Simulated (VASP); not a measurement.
# Ag in VASP: notebook, part 2 of 2

VASP 6.6.1. The steps go on from the part before.

## 3. Relaxation of the atoms, PBE

The input, INCAR:

```
PREC     = Accurate       # precision mode
ENCUT    = 520            # plane-wave cutoff, eV
EDIFF    = 1E-6           # SCF threshold, eV
ISMEAR   = 0              # smearing method
SIGMA    = 0.1            # smearing width, eV
LREAL    = F              # projectors in reciprocal space
LASPH    = T              # aspherical terms in the spheres
NELM     = 100            # most SCF steps
ALGO     = Normal         # electronic algorithm
ISIF     = 2              # what is computed and relaxed
LWAVE    = F              # write WAVECAR
LCHARG   = F              # write CHGCAR
LDIPOL   = T            
IDIPOL   = 3            
DIPOL    = 0.5 0.5 0.500
GGA      = PE             # functional
IBRION   = 2              # ionic algorithm
NSW      = 80             # ionic steps
EDIFFG   = -0.02          # ionic threshold
```

The input, KPOINTS:

```
Automatic mesh
0
Gamma
  12 12 1
```

The input, POSCAR:

```
Ag
1.0
    2.9327241206      0.0000000000      0.0000000000
   -1.4663620603      2.5398135908      0.0000000000
    0.0000000000      0.0000000000     24.5782368693
Ag
5
Direct
    0.6666666667      0.3333333333      0.3051480072
    0.3333333333      0.6666666667      0.4025740036
    0.0000000000      0.0000000000      0.5000000000
    0.6666666667      0.3333333333      0.5974259964
    0.3333333333      0.6666666667      0.6948519928
```

Potentials or basis: VASP PAW PBE potentials, release 64 (Ag).

On the command line:

```sh
cat potpaw_PBE.64/Ag/POTCAR > POTCAR
mpirun -np 1 vasp_std > vasp.out
```

OUTCAR:

```text
PREC = Accurate
   ENCUT = 520
   EDIFF = 1E-6
   ISMEAR = 0
   LREAL = F
   LASPH = T
   NELM = 100
   ISIF = 2
   GGA = PE
   IBRION = 2
   NSW = 80
   EDIFFG = -0.02

 ion  position               nearest neighbor table
   1  0.667  0.333  0.305-   2 2.93   2 2.93   2 2.93
   2  0.333  0.667  0.403-   1 2.93   3 2.93   1 2.93   3 2.93   3 2.93   1 2.93
   3  0.000  0.000  0.500-   2 2.93   4 2.93   4 2.93   2 2.93   4 2.93   2 2.93
   4  0.667  0.333  0.597-   5 2.93   3 2.93   5 2.93   3 2.93   3 2.93   5 2.93
   5  0.333  0.667  0.695-   4 2.93   4 2.93   4 2.93

  LATTYP: Found a hexagonal cell.
 ALAT       =     2.9327241206
 C/A-ratio  =     8.3806849395

  Lattice vectors:

 A1 = (   2.9327241206,   0.0000000000,   0.0000000000)
 A2 = (  -1.4663620603,   2.5398135908,   0.0000000000)
 A3 = (   0.0000000000,   0.0000000000,  24.5782368693)

Analysis of symmetry for initial positions (statically):
=====================================================================
 Subroutine PRICEL returns:
 Original cell was already a primitive cell.

 Routine SETGRP: Setting up the symmetry group for a
 hexagonal supercell.

 Subroutine GETGRP returns: Found 12 space group operations
 (whereof 12 operations were pure point group operations)
 out of a pool of 24 trial point group operations.

The static configuration has the point symmetry D_3d.

Analysis of symmetry for dynamics (positions and initial velocities):
=====================================================================
 Subroutine PRICEL returns:
 Original cell was already a primitive cell.

[... 158 lines left out ...]

------------------------ aborting loop because EDIFF is reached ----------------------------------------

  FORCE on cell =-STRESS in cart. coord.  units (eV):
  Direction    XX          YY          ZZ          XY          YZ          ZX
  --------------------------------------------------------------------------------------
  -------------------------------------------------------------------------------------
  Total       -0.9123392     -0.9123392     -0.3379361      0.0000000      0.0000000     -0.0000000
  in kB       -7.9844160     -7.9844160     -2.9574773      0.0000000      0.0000000     -0.0000000
  external PRESSURE =      -6.3087698 kB  Pullay stress =       0.0000000 kB
[... 104 lines left out ...]
--------------------------------------- Ionic step        4  -------------------------------------------

 number of electron      55.0000009 magnetization

 dipolmoment           0.000000      0.000000      0.000000 electrons x Angstroem

------------------------ aborting loop because EDIFF is reached ----------------------------------------

  FORCE on cell =-STRESS in cart. coord.  units (eV):
  Direction    XX          YY          ZZ          XY          YZ          ZX
  --------------------------------------------------------------------------------------
  -------------------------------------------------------------------------------------
  Total       -0.9183509     -0.9183509     -0.2781099      0.0000000      0.0000000     -0.0000000
  in kB       -8.0370279     -8.0370279     -2.4339027      0.0000000      0.0000000     -0.0000000
  external PRESSURE =      -6.1693195 kB  Pullay stress =       0.0000000 kB
[... 26 lines left out ...]
--------------------------------------- Ionic step        5  -------------------------------------------

 number of electron      55.0000010 magnetization

 dipolmoment           0.000000      0.000000     -0.000000 electrons x Angstroem

 Free energy of the ion-electron system (eV)
  ---------------------------------------------------
  ext. energy  EPLUGINS =         0.00000000
  ---------------------------------------------------
  free energy    TOTEN  =       -12.88217413 eV

  energy without entropy =      -12.87386417  energy(sigma->0) =      -12.87801915

 E-fermi :   1.5526     XC(G=0):  -6.4659

 val. band max:        1.4784346714   @ k =   0.2500   0.0833   0.0000
 cond. band min:       1.6201661884   @ k =   0.5000   0.0000   0.0000
 fundamental gap:      0.1417315170
 Fermi energy:         1.5525870738

 k-point     1 :       0.0000    0.0000    0.0000
  band No.  band energies     occupation
      1      -5.6369      2.00000
      2      -4.9979      2.00000
      3      -4.5059      2.00000
      4      -4.3334      2.00000
      5      -4.3299      2.00000
      6      -3.0768      2.00000
[... 673 lines left out ...]
     32       6.4117      0.00000
     33       6.4117      0.00000

------------------------ aborting loop because EDIFF is reached ----------------------------------------

 vacuum level on the upper side and lower side of the slab       (xc-potential included)        -0.017        -0.017

  FORCE on cell =-STRESS in cart. coord.  units (eV):
  Direction    XX          YY          ZZ          XY          YZ          ZX
  --------------------------------------------------------------------------------------
  -------------------------------------------------------------------------------------
  Total       -0.8884316     -0.8884316     -0.2134995      0.0000000     -0.0000000      0.0000000
  in kB       -7.7751867     -7.7751867     -1.8684597      0.0000000     -0.0000000      0.0000000
  external PRESSURE =      -5.8062777 kB  Pullay stress =       0.0000000 kB
[... 20 lines left out ...]
  FREE ENERGIE OF THE ION-ELECTRON SYSTEM (eV)
  ---------------------------------------------------
  free  energy   TOTEN  =       -12.8821741344 eV

  energy  without entropy=      -12.8738641689  energy(sigma->0) =      -12.87801915

 reached required accuracy - stopping structural energy minimisation

 vacuum level on the upper side and lower side of the slab         5.984         5.984
```

OSZICAR:

```text
N       E                     dE             d eps       ncg     rms          rms(c)
DAV:   1     0.344880932146E+03    0.34488E+03   -0.26236E+04  1254   0.147E+03
DAV:   2    -0.400351099092E+01   -0.34888E+03   -0.33754E+03  1409   0.315E+02
DAV:   3    -0.138106532155E+02   -0.98071E+01   -0.96971E+01  1382   0.540E+01
[... 37 lines left out ...]
       N       E                     dE             d eps       ncg     rms          rms(c)
DAV:   1    -0.128818752463E+02    0.43517E-04   -0.54381E-01  1254   0.363E+00    0.354E-02
DAV:   2    -0.128821853161E+02   -0.31007E-03   -0.31496E-03  1332   0.430E-01    0.273E-02
DAV:   3    -0.128821791727E+02    0.61434E-05   -0.60551E-05  1399   0.638E-02    0.201E-02
DAV:   4    -0.128821735914E+02    0.55812E-05   -0.18962E-05  1383   0.396E-02    0.561E-03
DAV:   5    -0.128821741344E+02   -0.54294E-06   -0.33986E-06  1123   0.169E-02
   5 F= -.12882174E+02 E0= -.12878019E+02  d E =-.359321E-03
```

It took 9.2 min on 1 thread of Intel Xeon (Emerald Rapids), shared host; peak memory 0.37 GiB.

Results:

| Item | Value |
| --- | --- |
| Free energy | -12.8822 eV |
| Energy gained by relaxing | 0.3 meV/atom |
| Ionic steps | 5 |
| Largest force after relaxing | 0.017 eV/Å |
| Band gap on the k mesh | zero (an odd number of electrons rules out a gap without spin polarisation) |

Forces in eV/Å, atoms in the order of the input:
```
Ag   0.000  0.000  0.017
Ag   0.000  0.000  0.002
Ag   0.000  0.000  0.000
Ag   0.000  0.000 -0.002
Ag   0.000  0.000 -0.017
```

The path:
| step | energy change (eV) | largest force (eV/Å) | pressure (GPa) |
| --- | --- | --- | --- |
| 1 | 0.0000 | 0.0810 | -0.63 |
| 2 | -0.0006 | 0.0608 | -0.63 |
| 3 | -0.0012 | 0.0259 | -0.63 |
| 4 | -0.0014 | 0.0233 | -0.62 |
| 5 | -0.0016 | 0.0173 | -0.58 |

Final structure:
```cif
data_structure
_symmetry_space_group_name_H-M 'P 1'
_symmetry_Int_Tables_number 1
_cell_length_a 2.9327
_cell_length_b 2.9327
_cell_length_c 24.5782
_cell_angle_alpha 90.000
_cell_angle_beta 90.000
_cell_angle_gamma 120.000
_cell_volume 183.07
loop_
_atom_site_label
_atom_site_type_symbol
_atom_site_fract_x
_atom_site_fract_y
_atom_site_fract_z
_atom_site_occupancy
Ag1 Ag 0.66667 0.33333 0.30539 1
Ag2 Ag 0.33333 0.66667 0.40333 1
Ag3 Ag 0.00000 0.00000 0.50000 1
Ag4 Ag 0.66667 0.33333 0.59667 1
Ag5 Ag 0.33333 0.66667 0.69461 1
```

Levels at points of the mesh, in eV from the Fermi level:
```
           k point  band 24  band 25  band 26  band 27  band 28  band 29  band 30  band 31  band 32  band 33
(0.00, 0.00, 0.00)    -3.41    -3.18    -3.18    -2.98    -2.98    -2.65    -0.65     0.27     3.92     4.41
(0.50, 0.00, 0.00)    -2.75    -2.73     0.07     0.67     1.14     1.46     1.65     3.69     4.25     4.77
```

The gap in the log of VASP goes by the Fermi energy; the results here count the filled bands.